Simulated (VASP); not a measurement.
# ZnCu (R-3m) in VASP: notebook, part 2 of 2

VASP 6.6.1. Earlier steps stand in the parts before.

**3. Single point, PBE (12.31 Å³/atom)**

Input file INCAR:

```
PREC = Accurate
ENCUT = 520
EDIFF = 1E-7
ISMEAR = 0
SIGMA = 0.15
LREAL = F
LASPH = T
NELM = 80
ALGO = Fast
ISIF = 2
LWAVE = F
LCHARG = T
GGA = PE
LELF = T
LVHAR = T
NBANDS = 18
```

Input file KPOINTS:

```
Automatic mesh
0
Gamma
  16 16 16
```

Input file POSCAR:

```
ZnCu
1.0
    3.0322075207      0.6466461649      0.6466461649
    0.6466461649      3.0322075207      0.6466461649
    0.6466461649      0.6466461649      3.0322075207
Zn Cu
1 1
Direct
    0.5000000000      0.5000000000      0.5000000000
    0.0000000000      0.0000000000      0.0000000000
```

Potentials or basis: VASP PAW PBE potentials, release 64 (Zn, Cu).

Launch:

```console
cat potpaw_PBE.64/Zn/POTCAR potpaw_PBE.64/Cu/POTCAR > POTCAR
mpirun -np 1 vasp_std > vasp.out
```

OUTCAR:

```text
PREC = Accurate
   ENCUT = 520
   EDIFF = 1E-7
   ISMEAR = 0
   LREAL = F
   LASPH = T
   NELM = 80
   ISIF = 2
   GGA = PE

 ion  position               nearest neighbor table
   1  0.500  0.500  0.500-   2 2.31   2 2.31   2 2.31   2 2.31   2 2.31   2 2.31
   2  0.000  0.000  0.000-   1 2.31   1 2.31   1 2.31   1 2.31   1 2.31   1 2.31

  LATTYP: Found a trigonal (rhomboedric) cell.
 ALAT       =     3.1671098771
 COS(alpha) =     0.4326449557

  Lattice vectors:

 A1 = (   3.0322075207,   0.6466461649,   0.6466461649)
 A2 = (   0.6466461649,   3.0322075207,   0.6466461649)
 A3 = (   0.6466461649,   0.6466461649,   3.0322075207)

Analysis of symmetry for initial positions (statically):
=====================================================================
 Subroutine PRICEL returns:
 Original cell was already a primitive cell.

 Routine SETGRP: Setting up the symmetry group for a
 trigonal (rhombohedral) supercell.

 Subroutine GETGRP returns: Found 12 space group operations
 (whereof 12 operations were pure point group operations)
 out of a pool of 12 trial point group operations.

[... 154 lines left out ...]

 Free energy of the ion-electron system (eV)
  ---------------------------------------------------
  ext. energy  EPLUGINS =         0.00000000
  ---------------------------------------------------
  free energy    TOTEN  =        -3.83642523 eV

  energy without entropy =       -3.83070138  energy(sigma->0) =       -3.83356330

 E-fermi :   6.2225     XC(G=0): -12.5323

 val. band max:        6.1907950407   @ k =  -0.4375   0.3750   0.3125
 cond. band min:       6.2249317318   @ k =  -0.2500   0.1875   0.1250
 fundamental gap:      0.0341366911
 Fermi energy:         6.2224887308

 k-point     1 :       0.0000    0.0000    0.0000
  band No.  band energies     occupation
      1      -4.6985      2.00000
      2      -2.1664      2.00000
      3      -2.1664      2.00000
      4      -2.0445      2.00000
      5      -2.0445      2.00000
      6      -1.8418      2.00000
[... 481 lines left out ...]
      5      -1.9996      2.00000
      6      -1.8153      2.00000
[... 10 lines left out ...]
     17      21.5424      0.00000
     18      21.6821      0.00000

 [... further k-points ...]
[... 5 lines left out ...]
  --------------------------------------------------------------------------------------
  -------------------------------------------------------------------------------------
  Total        4.4792834      4.4792834      4.4792834     -0.4578091     -0.4578091     -0.4578091
  in kB      291.5423450    291.5423450    291.5423450    -29.7973396    -29.7973396    -29.7973396
  external PRESSURE =     291.5423450 kB  Pullay stress =       0.0000000 kB

 VOLUME and BASIS-vectors are now :
 -----------------------------------------------------------------------------
  energy-cutoff  :      520.00
  volume of cell :       24.62
      direct lattice vectors                 reciprocal lattice vectors
     3.032207521  0.646646165  0.646646165     0.356521416 -0.062667131 -0.062667131
     0.646646165  3.032207521  0.646646165    -0.062667131  0.356521416 -0.062667131
     0.646646165  0.646646165  3.032207521    -0.062667131 -0.062667131  0.356521416

 POSITION                                       TOTAL-FORCE (eV/Angst)
 -----------------------------------------------------------------------------------
      2.16275      2.16275      2.16275        -0.000000      0.000000     -0.000000
      0.00000      0.00000      0.00000         0.000000     -0.000000      0.000000
 -----------------------------------------------------------------------------------
    total drift:                               -0.000000      0.000000     -0.000000

  FREE ENERGIE OF THE ION-ELECTRON SYSTEM (eV)
  ---------------------------------------------------
  free  energy   TOTEN  =        -3.8364252282 eV

  energy  without entropy=       -3.8307013793  energy(sigma->0) =       -3.83356330
```

stdout:

```text
POSCAR found type information on POSCAR ZnCu
 POSCAR found :  2 types and       2 ions
 scaLAPACK will be used
 LDA part: xc-table for (Slater+PW92), standard interpolation
 POSCAR, INCAR and KPOINTS ok, starting setup
 FFT: planning ... GRIDC
 FFT: planning ... GRID_SOFT
 FFT: planning ... GRID
 WAVECAR not read
 entering main loop
WARNING in EDDRMM: call to ZHEGV failed, returncode =   6  3     17
WARNING in EDDRMM: call to ZHEGV failed, returncode =   8  4     18
```

Run time: 70 s. Hardware: 1 thread of Intel Xeon 6975P-C (Granite Rapids), shared host; peak memory 0.3 GiB.

Results:

```
Free energy            : -3.8364 eV
Pressure               : 29.2 GPa
Band gap on the k mesh : zero (an odd number of electrons rules out a gap without spin polarisation)
```

Stress tensor (GPa, compression positive):
```
29.15 -2.98 -2.98
-2.98 29.15 -2.98
-2.98 -2.98 29.15
```

Caveat: the cell stands under pressure.

**4. Single point, PBE (13.00 Å³/atom)**

This run uses another cell than the first one, of 13.00 Å³/atom.

Input file INCAR:

```
SYSTEM = ZnCu
  ALGO = Fast
  EDIFF = 1E-6
  ENCUT = 520
  GGA = PE
  ISIF = 2
  ISMEAR = 0
  LASPH = .True.
  LCHARG = .True.
  LELF = .True.
  LREAL = .False.
  LVHAR = .True.
  LWAVE = .False.
  NBANDS = 18
  NELM = 60
  PREC = Accurate
  SIGMA = 0.15
```

Input file KPOINTS:

```
k-points
0
Gamma
  16 16 16
  0 0 0
```

Input file POSCAR:

```
ZnCu
1.0
    3.0169718897      0.4213551220      0.4213551220
    0.4213551220      3.0169718897      0.4213551220
    0.4213551220      0.4213551220      3.0169718897
Zn Cu
1 1
Direct
    0.5000000000      0.5000000000      0.5000000000
    0.0000000000      0.0000000000      0.0000000000
```

Launch:

```console
cat potpaw_PBE.64/Zn/POTCAR potpaw_PBE.64/Cu/POTCAR > POTCAR
mpirun -np 1 vasp_std > vasp.out
```

It took 63 s on 1 thread of Intel Xeon 6975P-C (Granite Rapids), shared host; peak memory 0.3 GiB.

It converged, with:

```
Free energy            : -4.3307 eV
Pressure               : 13.2 GPa
Band gap on the k mesh : zero (an odd number of electrons rules out a gap without spin polarisation)
```

Stress tensor (GPa, compression positive):
```
13.25 -6.48 -6.48
-6.48 13.25 -6.48
-6.48 -6.48 13.25
```

Levels at points of the mesh, in eV from the Fermi level:
| k point | band 7 | band 8 | band 9 | band 10 | band 11 | band 12 | band 13 | band 14 | band 15 | band 16 |
| --- | --- | --- | --- | --- | --- | --- | --- | --- | --- | --- |
| (0.00, 0.00, 0.00) | -3.67 | -3.67 | -3.25 | -3.10 | -3.10 | 6.30 | 6.30 | 8.43 | 11.92 | 11.92 |
| (0.50, 0.00, 0.00) | -5.22 | -4.16 | -3.61 | -3.60 | -3.35 | -2.43 | 9.62 | 9.65 | 10.05 | 10.24 |
| (0.50, 0.50, 0.00) | -3.75 | -3.19 | -3.18 | -3.16 | -2.98 | -0.02 | 0.11 | 4.69 | 5.96 | 11.23 |
| (0.50, 0.50, 0.50) | -4.38 | -4.38 | -3.08 | -3.08 | -1.95 | -0.46 | 6.58 | 6.58 | 6.62 | 6.62 |

Caveat: the cell stands under pressure.

**5. Single point, PBE (13.00 Å³/atom)**

This run uses another cell than the first one, of 13.00 Å³/atom.

Input file INCAR:

```
SYSTEM = ZnCu
PREC = Accurate
ENCUT = 520
EDIFF = 1E-6
ISMEAR = 0
SIGMA = 0.15
LREAL = .FALSE.
LASPH = .TRUE.
NELM = 100
ALGO = Fast
ISIF = 2
LWAVE = .FALSE.
LCHARG = .TRUE.
GGA = PE
LELF = .TRUE.
LVHAR = .TRUE.
NBANDS = 18
```

Input file KPOINTS:

```
regular mesh
0
G
  16 16 16
  0 0 0
```

Input file POSCAR:

```
ZnCu
1.0
    3.1921434448      0.9180510855      0.9180510855
    0.9180510855      3.1921434448      0.9180510855
    0.9180510855      0.9180510855      3.1921434448
Zn Cu
1 1
Direct
    0.5000000000      0.5000000000      0.5000000000
    0.0000000000      0.0000000000      0.0000000000
```

Launch:

```console
cat potpaw_PBE.64/Zn/POTCAR potpaw_PBE.64/Cu/POTCAR > POTCAR
mpirun -np 1 vasp_std > vasp.out
```

Wall time 2.4 min (1 thread of Intel Xeon 6975P-C (Granite Rapids), shared host); peak memory 0.32 GiB.

It converged, with:

```yaml
Free_energy: -4.0445 eV
Pressure: 18.9 GPa
Band_gap_on_the_k_mesh: zero (an odd number of electrons rules out a gap without spin polarisation)
```

Stress tensor (GPa, compression positive):
```
18.87  2.48  2.48
 2.48 18.87  2.48
 2.48  2.48 18.87
```

Levels at points of the mesh, in eV from the Fermi level:
```csv
k point,band 8,band 9,band 10,band 11,band 12,band 13,band 14,band 15
"(0.00, 0.00, 0.00)",-3.46,-3.46,-3.13,-3.13,6.23,9.27,9.27,11.85
"(0.50, 0.00, 0.00)",-4.26,-4.03,-3.46,-3.26,-2.17,8.36,8.37,9.28
"(0.50, 0.50, 0.00)",-3.33,-3.25,-3.22,-3.05,-0.25,1.62,3.33,6.36
"(0.50, 0.50, 0.50)",-4.00,-4.00,-3.41,-3.41,-2.78,10.24,10.24,10.59
```

Caveat: the cell stands under pressure.

**6. The runs side by side**

```csv
cell,further INCAR settings,gap on the mesh (eV),pressure (GPa)
"a = 2.936 Å, angles 82.0°, 2 atoms",ALGO = Fast; EDIFF = 1e-07; NBANDS = 18,none,13.2
"a = 3.167 Å, angles 64.4°, 2 atoms",ALGO = Fast; EDIFF = 1e-07; NBANDS = 18,none,29.2
"a = 3.075 Å, angles 73.3°, 2 atoms",ALGO = Fast; EDIFF = 1e-06; NBANDS = 18,none,13.2
"a = 3.446 Å, angles 55.6°, 2 atoms",ALGO = Fast; EDIFF = 1e-06; NBANDS = 18,none,18.9
```

Alike in all rows: task single point; level PBE; potentials or basis VASP PAW PBE potentials, release 64 (Zn, Cu); no spin polarisation; k mesh 16 × 16 × 16; cutoff (eV) 520; smearing gaussian 0.15 eV.

Caveats: the cell stands under pressure.

Total energies depend on the potentials used, so only differences within one code and one set of settings carry meaning.

The gap in the log of VASP goes by the Fermi energy; the results here count the filled bands.